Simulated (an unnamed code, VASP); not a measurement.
RbCl in VASP and in the unnamed code

```
Rb Cl
1.0
     0.00000    3.25203    3.25203
     3.25203    0.00000    3.25203
     3.25203    3.25203    0.00000
Rb Cl
1 1
Direct
  0.00000 0.00000 0.00000
  0.50000 0.50000 0.50000
```

Alike in both runs: task single point; functional PBEsol; k mesh 7 × 7 × 7; occupations gaussian, width 0.05 eV; non-collinear spin, spin-orbit coupling.

|  | VASP | unnamed code |
| --- | --- | --- |
| version | VASP 6.6.1 | unnamed code |
| potentials or method | VASP PAW PBE potentials, release 64 (Rb_sv, Cl) | PseudoDojo standard (PBEsol files) |
| plane-wave cutoff (eV) | 500 | 789 |
| valence electrons in the cell | 16 | 16 |

|  | VASP | unnamed code | unnamed code less VASP |
| --- | --- | --- | --- |
| net moment per atom (μB) | 0.00 | 0.00 | 0.000 |

VASP's potentials were made for PBE, not for PBEsol.

Noted on the unnamed code's run: odd divisions of the mesh miss points on the zone boundary, where band edges often lie, so the gap on the mesh can be too wide.

Cost of the runs:

|  | VASP | unnamed code |
| --- | --- | --- |
| wall time | not given | 9.3 s |
| run on | 1 core | 1 thread |
| processor | Intel Xeon 6975P-C (Granite Rapids) | Arm Neoverse V1 |
| launch command | `mpirun -np 1 vasp_ncl > vasp.out` | `dft run input.yaml --threads 1 --pin off --max-ram 2560MiB --backend cpu --events-out ev --progress --plain --runs-dir out` |

Each run was timed once on a host shared with other jobs, which can slow it. A run may also have computed things that aren't shown. The unnamed code was a development build. These times show the scale of the cost.
